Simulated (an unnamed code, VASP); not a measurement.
## Te2Pt: VASP beside the unnamed code

The input INCAR:

```
SYSTEM = Te2Pt
PREC = Accurate
ENCUT = 400
EDIFF = 1E-6
ISMEAR = 0
SIGMA = 0.04
LREAL = .FALSE.
LASPH = .TRUE.
NELM = 200
ALGO = Normal
ISIF = 2
LWAVE = .FALSE.
LCHARG = .TRUE.
MAGMOM = 0 0 0 0 0 0 0 0 0
LORBIT = 11
LSORBIT = .TRUE.
GGA_COMPAT = .FALSE.
LORBMOM = .TRUE.
LMAXMIX = 4
LDIPOL = .TRUE.
IDIPOL = 3
DIPOL = 0.5 0.5 0.416
GGA = PE
LVHAR = .TRUE.
LVACPOTAV = .TRUE.
NBANDS = 35
NELMDL = -8
```

KPOINTS

```
Automatic mesh
0
G
  12 12 1
  0 0 0
```

POSCAR

```
Te2Pt
1.0
    3.9924172082      0.0000000000      0.0000000000
   -1.9962086041      3.4575347248      0.0000000000
    0.0000000000      0.0000000000     21.6600000000
Te Pt
2 1
Direct
    0.3333333333      0.6666666667      0.3514897638
    0.6666666667      0.3333333333      0.4800582129
    0.0000000000      0.0000000000      0.4158438581
```

Input for the unnamed code:

```yaml
crystal:
  lattice:
    - [3.9924172082, 0.0, 0.0]
    - [-1.9962086041, 3.4575347248, 0.0]
    - [0.0, 0.0, 21.66]
  atoms:
    - { symbol: Te, position: [0.3333333333, 0.6666666667, 0.3514897638] }
    - { symbol: Pt, position: [0.0, 0.0, 0.4158438581] }
    - { symbol: Te, position: [0.6666666667, 0.3333333333, 0.4800582129] }
basis:
  ecutwfc: 420
kpoints:
  mp_grid: { grid: [12, 12, 1] }
hamiltonian:
  xc: pbe
  pseudopotentials: { kind: paw_fr, paw: { folder: soft_1 } }
scf:
  occupations: { method: gaussian, width: 0.04 }
  n_extra_bands: 14
  max_iter: 160
output:
  forces: true
  eigenvalues: true
magnetization:
  noncollinear: true
  spin_orbit: true
efield:
  axis: 3
  dipole_correction: true
```

Alike in both runs: task single point; functional PBE; k mesh 12 × 12 × 1; occupations gaussian, width 0.04 eV; non-collinear spin, spin-orbit coupling.

|  | VASP | unnamed code |
| --- | --- | --- |
| version | VASP 6.6.1 | unnamed code |
| potentials or method | VASP PAW PBE potentials, release 64 (Te, Pt), cutoff 400 eV | plane waves, PAW |
| valence electrons in the cell | 22 | 50 |

|  | VASP | unnamed code | unnamed code less VASP |
| --- | --- | --- | --- |
| rms of the force components (eV/Å) | 0.073 | 0.075 | +0.0026 |
| net moment per atom (μB) | 0.00 | 0.00 | 0.000 |

With one functional, cell and mesh, what is left measures potentials, basis and numerics. VASP's potentials hold 22 valence electrons a cell and the unnamed code's 50, so a difference there can come from the potentials and not from the codes.

Run times:

- unnamed code: 57 s of wall time on 2 threads of an Arm Neoverse V2, started by `dft run input.yaml --threads 2 --pin off --max-ram 5120MiB --backend cpu --events-out ev --progress --plain --runs-dir out`.

Each run was timed once on a shared host, so it is rough. A run may also have computed things that aren't shown. The unnamed code was a development build.
